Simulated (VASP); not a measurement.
NbB2:

```
Nb B
1.0
     3.08600    0.00000    0.00000
    -1.54300    2.67255    0.00000
     0.00000    0.00000    3.30600
Nb B
1 2
Direct
  0.00000 0.00000 0.00000
  0.33333 0.66667 0.50000
  0.66667 0.33333 0.50000
```

```yaml
Program: VASP 6.6.1
Task: relaxation of cell and atoms
Functional: PBEsol
Dispersion: D3(BJ)
Potentials_or_basis: VASP PAW PBE potentials, release 64 (Nb_sv, B)
Cutoff: 500 eV
k_mesh: 9 × 9 × 8
Occupations: fermi-dirac, width 0.1 eV
Spin: no spin polarisation
```

At the start: pressure -7.0 GPa; volume 9.09 Å³/atom.

Problem. How do energy, volume and symmetry change on relaxing?

Solution. Over 6 steps the energy falls by 5.2 meV/atom and the volume is 8.87 Å³/atom (-2.4 %); space group P6/mmm (No. 191, to 0.1 Å) before and after.

The path:
```tsv
step	energy change (eV)	largest force (eV/Å)	pressure (GPa)	volume (Å³)
1	0.0000	0.0000	-7.01	27.27
2	0.0171	0.0000	11.79	25.73
3	-0.0146	0.0000	0.09	26.63
4	-0.0146	0.0000	0.24	26.62
5	-0.0155	0.0000	0.16	26.62
6	-0.0156	0.0000	0.13	26.62
```

Final structure:
```xyz
3
Lattice="3.0718 0.0000 0.0000 -1.5359 2.6603 0.0000 0.0000 0.0000 3.2570" Properties=species:S:1:pos:R:3 pbc="T T T"
Nb    0.0000    0.0000    3.2570
B     0.0000    1.7735    1.6285
B     1.5359    0.8868    1.6285
```

Caveat: the highest band is partly filled, so the run has too few bands; the PAW data sets were made with another functional, which shifts forces and pressure a little; an odd number of electrons without spin polarisation forces a metal; a magnetic or distorted state may lie lower.

The PBEsol+D3(BJ) cell relaxation behind this (3 atoms in its input) took 45 s on one MPI rank of Intel Xeon 8481C. The command was `mpirun -np 1 vasp_std > vasp.out`. The host was shared with other jobs, which can slow a run.
